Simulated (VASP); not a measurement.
Wanted: the native input for a VASP 6.6.1 run.

```yaml
Task: single point
Functional: PBE
Potentials_or_basis: VASP PAW PBE potentials, release 64 (Pr, Li_sv)
Cutoff: 520 eV
k_mesh: 6 × 6 × 6
Occupations: fermi-dirac, width 0.05 eV
Spin: collinear spin, ferromagnetic start
Starting_moments: "[2.0, 0.0, 0.0, 0.0] μB"
Dipole_correction: no
Further_INCAR_settings: ALGO = Normal; EDIFF = 1e-06; NBANDS = 23
```

The structure of Li3Pr lies in POSCAR:

```
Li3Pr
1.0
    0.0000000000      3.7270264198      3.7270264198
    3.7270264198      0.0000000000      3.7270264198
    3.7270264198      3.7270264198      0.0000000000
Pr Li
1 3
Direct
    0.0000000000      0.0000000000      0.0000000000
    0.5000000000      0.5000000000      0.5000000000
    0.7500000000      0.7500000000      0.7500000000
    0.2500000000      0.2500000000      0.2500000000
```

These files were run (other wordings do the same):

INCAR

```
SYSTEM = Li3Pr
PREC = Accurate ; ENCUT = 520
EDIFF = 1E-6 ; ISMEAR = -1
SIGMA = 0.05 ; LREAL = .FALSE.
LASPH = .TRUE. ; NELM = 150
ALGO = Normal ; ISIF = 2
LWAVE = .FALSE. ; LCHARG = .FALSE.
ISPIN = 2 ; MAGMOM = 2 0 0 0
LORBIT = 11 ; LMAXMIX = 6
GGA = PE ; NBANDS = 23
```

KPOINTS

```
Automatic mesh
0
G
  6 6 6
  0 0 0
```

Potentials or basis: VASP PAW PBE potentials, release 64 (Pr, Li_sv).

The run is started by

```sh
$ cat potpaw_PBE.64/Pr/POTCAR potpaw_PBE.64/Li_sv/POTCAR > POTCAR
$ mpirun -np 1 vasp_std > vasp.out
```

Results of the run:

| Quantity | Value |
| --- | --- |
| Net moment | 3.74 μB per cell |
| Site moments | Pr +2.45; Li +0.01, +0.02 (each value once) μB |
| Valence electrons inside the program's atomic spheres | Pr 10.03; Li 2.07, 2.09 (each value once) |

Caveat: the magnetic or orbital state may not be the lowest.

Wall time 4.7 min on 1 thread of Intel(R) Xeon(R) Platinum 8259CL CPU @ 2.50GHz (Skylake/Cascade Lake), with other jobs on the host, peak memory 0.31 GiB.
